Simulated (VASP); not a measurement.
A run of VASP 6.6.1 is set up as follows.

INCAR

```
SYSTEM = DyBe2F2
  PREC = Accurate
  ENCUT = 600
  EDIFF = 1E-7
  ISMEAR = 0
  SIGMA = 0.1
  LREAL = .False.
  LASPH = .True.
  NELM = 200
  ALGO = Normal
  ISIF = 3
  LWAVE = .False.
  LCHARG = .False.
  GGA = PE
  IBRION = 2
  NSW = 100
  EDIFFG = -0.01
  GGA_COMPAT = .False.
  NELMIN = 4
  LMAXMIX = 6
```

Contents of KPOINTS:

```
Automatic mesh
0
Gamma
  12 12 6
  0 0 0
```

The input POSCAR:

```
DyBe2F2
1.0
    4.8491237647      0.0000000000      0.0000000000
   -2.4245618824      4.1994643664      0.0000000000
    0.0000000000      0.0000000000      6.6407297399
Dy Be F
1 2 2
Direct
    0.0000000000      0.0000000000      0.0000000000
    0.6666666667      0.3333333333      0.0000000000
    0.3333333333      0.6666666667      0.5000000000
    0.0000000000      0.0000000000      0.6919896434
    0.0000000000      0.0000000000      0.3080103566
```

Potentials or basis: VASP PAW PBE potentials, release 64 (Dy_3, Be, F), 4f in core.

The run is started by

```bash
$ cat potpaw_PBE.64/Dy_3/POTCAR potpaw_PBE.64/Be/POTCAR potpaw_PBE.64/F/POTCAR > POTCAR
$ mpirun -np 1 vasp_std > vasp.out
```

Question: Estimate the relaxed volume.

Answer: 27.20 Å³/atom.

Question: What does it give for the relaxed cell?

Answer: a = 4.850 Å, b = 4.850 Å, c = 6.677 Å, α = 90.00°, β = 90.00°, γ = 120.00°.

Question: Predict the space group after relaxing (to 0.1 Å).

Answer: P-6m2 (No. 187).

Question: Estimate the band gap on the k mesh.

Answer: Zero (an odd number of electrons rules out a gap without spin polarisation).

Final structure:
```cif
data_structure
_symmetry_space_group_name_H-M 'P 1'
_symmetry_Int_Tables_number 1
_cell_length_a 4.8498
_cell_length_b 4.8498
_cell_length_c 6.6767
_cell_angle_alpha 90.000
_cell_angle_beta 90.000
_cell_angle_gamma 120.000
_cell_volume 136.00
loop_
_atom_site_label
_atom_site_type_symbol
_atom_site_fract_x
_atom_site_fract_y
_atom_site_fract_z
_atom_site_occupancy
Dy1 Dy 0.00000 0.00000 0.00000 1
Be1 Be 0.66667 0.33333 0.00000 1
Be2 Be 0.33333 0.66667 0.50000 1
F1 F 0.00000 0.00000 0.69156 1
F2 F 0.00000 0.00000 0.30844 1
```

Caveat: spin-orbit coupling is left out, which moves the levels of the heavy elements; the 4f electrons are frozen in the core, so they carry no moment and show no levels; the run has no spin polarisation. Spin polarisation is off, so any magnetic state and its effect on volume and gap are missing.

Timing: the PBE cell relaxation behind this (5 atoms in its input) took 8.4 min (wall time) on one MPI rank of AMD EPYC 9R45 (Zen 5). The host was shared with other jobs, which can slow a run.
